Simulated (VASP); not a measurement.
# P (Pm-3m) in VASP: a series of runs, part 2 of 2

VASP 6.6.1. The steps go on from the part before.

### 3 Relaxation of cell and atoms, PBEsol, target pressure 400 GPa, at which the enthalpy is minimised

This run uses another cell than the first one, of 7.53 Å³/atom.

The input, INCAR:

```
SYSTEM = P
  ALGO = Normal
  EDIFF = 1E-7
  EDIFFG = -0.004
  ENCUT = 500
  GGA = PS
  GGA_COMPAT = .False.
  IBRION = 2
  ISIF = 3
  ISMEAR = 0
  LASPH = .True.
  LCHARG = .False.
  LREAL = .False.
  LWAVE = .False.
  NELM = 120
  NELMIN = 4
  NSW = 70
  PREC = Accurate
  PSTRESS = 4000.0
  SIGMA = 0.1
```

The input, KPOINTS:

```
k-points
0
Gamma
  20 20 20
  0 0 0
```

The input, POSCAR:

```
P
1.0
    1.9602053545      0.0000000000      0.0000000000
    0.0000000000      1.9602053545      0.0000000000
    0.0000000000      0.0000000000      1.9602053545
P
1
Direct
    0.0000000000      0.0000000000      0.0000000000
```

Potentials or basis: VASP PAW PBE potentials, release 64 (P).

Started as:

```bash
cat potpaw_PBE.64/P/POTCAR > POTCAR
mpirun -np 1 vasp_std > vasp.out
```

OUTCAR:

```text
SYSTEM = P
   EDIFF = 1E-7
   EDIFFG = -0.004
   ENCUT = 500
   GGA = PS
   IBRION = 2
   ISIF = 3
   ISMEAR = 0
   LASPH = .True.
   LREAL = .False.
   NELM = 120
   NELMIN = 4
   NSW = 70
   PREC = Accurate
   PSTRESS = 4000.0

 ion  position               nearest neighbor table
   1  0.000  0.000  0.000-

  LATTYP: Found a simple cubic cell.
 ALAT       =     1.9602053545

  Lattice vectors:

 A1 = (   1.9602053545,   0.0000000000,   0.0000000000)
 A2 = (   0.0000000000,   1.9602053545,   0.0000000000)
 A3 = (   0.0000000000,   0.0000000000,   1.9602053545)

Analysis of symmetry for initial positions (statically):
=====================================================================
 Subroutine PRICEL returns:
 Original cell was already a primitive cell.

 Routine SETGRP: Setting up the symmetry group for a
 simple cubic supercell.

 Subroutine GETGRP returns: Found 48 space group operations
 (whereof 48 operations were pure point group operations)
 out of a pool of 48 trial point group operations.

The static configuration has the point symmetry O_h .

Analysis of symmetry for dynamics (positions and initial velocities):
=====================================================================
 Subroutine PRICEL returns:
 Original cell was already a primitive cell.

 Routine SETGRP: Setting up the symmetry group for a
 simple cubic supercell.

 Subroutine GETGRP returns: Found 48 space group operations
 (whereof 48 operations were pure point group operations)
 out of a pool of 48 trial point group operations.

The dynamic configuration has the point symmetry O_h .

 Subroutine INISYM returns: Found 48 space group operations
 (whereof 48 operations are pure point group operations),
 and found     1 'primitive' translations

----------------------------------------------------------------------------------------

                                     Primitive cell

  volume of cell :       7.5319

  direct lattice vectors                    reciprocal lattice vectors
     1.960205354  0.000000000  0.000000000     0.510150632  0.000000000  0.000000000
     0.000000000  1.960205354  0.000000000     0.000000000  0.510150632  0.000000000
     0.000000000  0.000000000  1.960205354     0.000000000  0.000000000  0.510150632

  length of vectors
     1.960205354  1.960205354  1.960205354     0.510150632  0.510150632  0.510150632

  position of ions in fractional coordinates (direct lattice)
     0.000000000  0.000000000  0.000000000

  ion indices of the primitive-cell ions
   primitive index   ion index
                 1           1

----------------------------------------------------------------------------------------

 KPOINTS: k-points

Automatic generation of k-mesh.
 Grid dimensions read from file:
 generate k-points for:   20   20   20

 Generating k-lattice:

  Cartesian coordinates                     Fractional coordinates (reciprocal lattice)
     0.025507532  0.000000000  0.000000000     0.050000000  0.000000000  0.000000000
     0.000000000  0.025507532  0.000000000     0.000000000  0.050000000  0.000000000
     0.000000000  0.000000000  0.025507532     0.000000000  0.000000000  0.050000000

  Length of vectors
     0.025507532  0.025507532  0.025507532

  Shift w.r.t. Gamma in fractional coordinates (k-lattice)
     0.000000000  0.000000000  0.000000000

 Subroutine IBZKPT returns following result:
 ===========================================

 Found    286 irreducible k-points:

 Following reciprocal coordinates:
            Coordinates               Weight
  0.000000  0.000000  0.000000      1.000000
  0.050000  0.000000  0.000000      6.000000
  0.100000  0.000000  0.000000      6.000000
  0.150000  0.000000  0.000000      6.000000
  0.200000  0.000000  0.000000      6.000000
  0.250000  0.000000  0.000000      6.000000
[... 16 lines left out ...]
  0.150000  0.100000  0.000000     24.000000
  0.200000  0.100000  0.000000     24.000000
 [... further k-points ...]
   k-points           NKPTS =    286   k-points in BZ     NKDIM =    286   number of bands    NBANDS=      6
   number of dos      NEDOS =    301   number of ions     NIONS =      1
   total plane-waves  NPLWV =   2744
   dimension x,y,z NGX =    14 NGY =   14 NGZ =   14
   dimension x,y,z NGXF=    28 NGYF=   28 NGZF=   28
   ions per type =               1
   NGX,Y,Z   is equivalent  to a cutoff of  11.87, 11.87, 11.87 a.u.
   NGXF,Y,Z  is equivalent  to a cutoff of  23.75, 23.75, 23.75 a.u.
 SYSTEM =  P
   PREC   = accura    normal or accurate (medium, high low for compatibility)
   ISTART =      0    job   : 0-new  1-cont  2-samecut
   ICHARG =      2    charge: 1-file 2-atom 10-const
   ISPIN  =      1    spin polarized calculation?
   LNONCOLLINEAR =      F non collinear calculations
   LSORBIT =      F    spin-orbit coupling
   LASPH  =      T    aspherical Exc in radial PAW
   ENCUT  =  500.0 eV  36.75 Ry    6.06 a.u.   3.57  3.57  3.57*2*pi/ulx,y,z
   NELM   =    120;   NELMIN=  4; NELMDL= -5     # of ELM steps
   EDIFF  = 0.1E-06   stopping-criterion for ELM
   LREAL  =      F    real-space projection
   EDIFFG = -.4E-02   stopping-criterion for IOM
   NSW    =     70    number of steps for IOM
   IBRION =      2    ionic relax: 0-MD 1-quasi-New 2-CG
   NFREE  =      1    steps in history (QN), initial steepest desc. (CG)
   ISIF   =      3    stress and relaxation
   ISYM   =      2    0-nonsym 1-usesym 2-fastsym
   POTIM  = 0.5000    time-step for ionic-motion
   TEBEG  =    0.0;   TEEND  =   0.0 temperature during run
   PSTRESS= 4000.0 pullay stress
   NELECT =       5.0000    total number of electrons
   NUPDOWN=      -1.0000    fix difference up-down
   EMIN   =  10.00;   EMAX   =-10.00  energy-range for DOS
   EFERMI =   0.00;   METHOD = LEGACY
   ISMEAR =     0;   SIGMA  =   0.10  broadening in eV -4-tet -1-fermi 0-gaus
   EFERMI_NEDOS =   21; number of points for ismear=-14 and -15
   IALGO  =     38    algorithm
   IMIX   =      4    mixing-type and parameters
     AMIX     =   0.40;   BMIX     =  1.00
     AMIX_MAG =   1.60;   BMIX_MAG =  1.00
  volume/ion in A,a.u.               =       7.53        50.83
  Fermi-wavevector in a.u.,A,eV,Ry     =   1.428115  2.698747 27.749262  2.039513
  Thomas-Fermi vector in A             =   2.548212
   LORBIT       =      0    0 simple, 1 ext, 2 COOP (PROOUT), +10 PAW based schemes
   GGA     = PS    functional components
   LHFCALC =     F    Hartree Fock is set to
   AEXX    =    0.0000 exact exchange contribution
   IVDW    =     0    specifies the selected vdW correction
   LEPSILON=     F    determine dielectric tensor
   LRPA    =     F    only Hartree local field effects (RPA)
 conjugate gradient relaxation of ions
 non-spin polarized calculation
 Gauss-broadening in eV      SIGMA  =   0.10
  energy-cutoff  :      500.00
  volume of cell :        7.53
 maximum number of plane-waves:       208
   NGX =  7   NGY =  7   NGZ =  7

--------------------------------------- Ionic step        1  -------------------------------------------

 number of electron       5.0000002 magnetization

 Free energy of the ion-electron system (eV)
  ---------------------------------------------------
  ext. energy  EPLUGINS =         0.00000000
  ---------------------------------------------------
  free energy    TOTEN  =        -2.15021468 eV

  energy without entropy =       -2.14840894  energy(sigma->0) =       -2.14931181

------------------------ aborting loop because EDIFF is reached ----------------------------------------

  FORCE on cell =-STRESS in cart. coord.  units (eV):
  Direction    XX          YY          ZZ          XY          YZ          ZX
  --------------------------------------------------------------------------------------
  -------------------------------------------------------------------------------------
  Total       14.0529746     14.0529746     14.0529746     -0.0000000     -0.0000000     -0.0000000
  in kB     2989.3318637   2989.3318637   2989.3318637     -0.0000000     -0.0000000     -0.0000000
  external PRESSURE =   -1010.6681363 kB  Pullay stress =    4000.0000000 kB
[... 135 lines left out ...]
--------------------------------------- Ionic step        5  -------------------------------------------

 number of electron       4.9999999 magnetization

 Free energy of the ion-electron system (eV)
  ---------------------------------------------------
  ext. energy  EPLUGINS =         0.00000000
  ---------------------------------------------------
  free energy    TOTEN  =        -0.85941194 eV

  energy without entropy =       -0.85688551  energy(sigma->0) =       -0.85814873

 E-fermi :  22.8460     XC(G=0): -14.8498

 val. band max:       22.8364939919   @ k =   0.3500   0.2500   0.2000
 cond. band min:      22.8462616081   @ k =   0.1500   0.0500   0.0500
 fundamental gap:      0.0097676162
 Fermi energy:        22.8460307037

 k-point     1 :       0.0000    0.0000    0.0000
  band No.  band energies     occupation
      1      -2.7973      2.00000
      2      28.9215      0.00000
      3      28.9215      0.00000
      4      34.1030      0.00000
      5      34.1030      0.00000
      6      34.1030      0.00000
[... 199 lines left out ...]
 k-point    24 :       0.2000    0.1000    0.0000
  band No.  band energies     occupation
      1      -0.8645      2.00000
      2      20.3890      2.00000
      3      27.2291      0.00000
      4      35.6204      0.00000
      5      36.3075      0.00000
      6      43.6309      0.00000

 [... further k-points ...]
[... 5 lines left out ...]
  --------------------------------------------------------------------------------------
  -------------------------------------------------------------------------------------
  Total       17.3170504     17.3170504     17.3170504     -0.0000000     -0.0000000      0.0000000
  in kB     4000.2739397   4000.2739397   4000.2739397     -0.0000000     -0.0000000      0.0000000
  external PRESSURE =       0.2739397 kB  Pullay stress =    4000.0000000 kB
[... 20 lines left out ...]
  energy  without entropy=       -0.8568855108  energy(sigma->0) =       -0.85814873

  enthalpy is  TOTEN    =        16.4564525923 eV   P V=       17.3158645328

 reached required accuracy - stopping structural energy minimisation
```

CONTCAR:

```text
P
   1.00000000000000
     1.9070624875261735   -0.0000000000000000   -0.0000000000000000
    -0.0000000000000000    1.9070624875261735    0.0000000000000000
    -0.0000000000000000   -0.0000000000000000    1.9070624875261735
  P
     1
Direct
     0.0000000000000000    0.0000000000000000    0.0000000000000000

  0.00000000E+00  0.00000000E+00  0.00000000E+00
```

Run time: 20 s. Hardware: 1 thread of Intel Xeon (Emerald Rapids), shared host; peak memory 0.12 GiB.

Results:

```yaml
Free_energy: -0.8594 eV
Relaxed_volume: 6.94 Å³/atom
Relaxed_cell: a = 1.907 Å, b = 1.907 Å, c = 1.907 Å, α = 90.00°, β = 90.00°, γ = 90.00°
Space_group_after_relaxing_to_0.1_Å: Pm-3m (No. 221)
Energy_change_on_relaxing_the_run_minimises_the_enthalpy: +1290.8 meV/atom
Ionic_steps: 5
Pressure_after_relaxing: 400.0 GPa
Band_gap_on_the_k_mesh: zero (an odd number of electrons rules out a gap without spin polarisation)
```

The path:
| step | energy change (eV) | largest force (eV/Å) | pressure (GPa) | volume (Å³) |
| --- | --- | --- | --- | --- |
| 1 | 0.0000 | 0.0000 | 298.93 | 7.53 |
| 2 | 27.2515 | 0.0000 | 2965.43 | 3.45 |
| 3 | 0.8676 | 0.0000 | 366.73 | 7.11 |
| 4 | 1.1468 | 0.0000 | 388.68 | 6.99 |
| 5 | 1.2908 | 0.0000 | 400.03 | 6.94 |

Final structure:
```
P
1.0
     1.90706    0.00000    0.00000
     0.00000    1.90706    0.00000
     0.00000    0.00000    1.90706
P
1
Direct
  0.00000 0.00000 0.00000
```

Levels at points of the mesh, in eV from the Fermi level:
| k point | band 1 | band 2 | band 3 | band 4 | band 5 | band 6 |
| --- | --- | --- | --- | --- | --- | --- |
| (0.00, 0.00, 0.00) | -25.64 | 6.08 | 6.08 | 11.26 | 11.26 | 11.26 |
| (0.50, 0.00, 0.00) | -16.31 | -16.10 | 10.88 | 18.94 | 19.01 | 19.01 |
| (0.50, 0.50, 0.00) | -8.74 | -8.74 | -5.57 | -4.64 | 24.00 | 24.00 |
| (0.50, 0.50, 0.50) | -1.57 | -1.57 | -1.57 | 1.89 | 1.89 | 1.89 |

Caveat: the cell is relaxed towards a set pressure, so the run minimises the enthalpy, not the energy; the PAW data sets were made with another functional, which shifts forces and pressure a little; an odd number of electrons without spin polarisation forces a metal; a magnetic or distorted state may lie lower.

The gap in the log of VASP goes by the Fermi energy; the results here count the filled bands.